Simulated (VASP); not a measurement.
A run of VASP 6.6.1:

The input INCAR:

```
SYSTEM = In3B2H3
ALGO = Normal
EDIFF = 1E-6
ENCUT = 500
GGA = PE
GGA_COMPAT = .False.
ISIF = 2
ISMEAR = 0
LASPH = .True.
LCHARG = .False.
LREAL = .False.
LWAVE = .False.
NBANDS = 34
NELM = 120
PREC = Accurate
SIGMA = 0.15
```

The input KPOINTS:

```
k-points
0
Gamma
  3 3 2
  0 0 0
```

POSCAR

```
In3B2H3
1.0
    6.1334150294      0.0000000037      0.0000000000
   -3.0667075179      5.3116932256      0.0000000000
    0.0000000000      0.0000000000      5.4397241091
In B H
3 2 3
Direct
    0.4967674195      0.5032325805      0.0000000000
    0.4967674195     -0.0064651610      0.0000000000
    1.0064651610      0.5032325805      0.0000000000
    0.6666666667      0.3333333333      0.3434685231
    0.6666666667      0.3333333333      0.6565314769
    0.5655430275      0.4344569725      0.5000000000
    0.5655430275      0.1310860551      0.5000000000
    0.8689139449      0.4344569725      0.5000000000
```

Potentials or basis: VASP PAW PBE potentials, release 64 (In_d, B, H).

Launch:

```console
$ cat potpaw_PBE.64/In_d/POTCAR potpaw_PBE.64/B/POTCAR potpaw_PBE.64/H/POTCAR > POTCAR
$ mpirun -np 1 vasp_std > vasp.out
```

Hardware: 1 thread of Intel Xeon 8259CL, on a shared host.

How long does it take, and how much memory?

Wall time 89 s on 1 thread of Intel Xeon 8259CL, on a shared host, peak memory 0.29 GiB. Counts: scf iterations 15, k points 6.
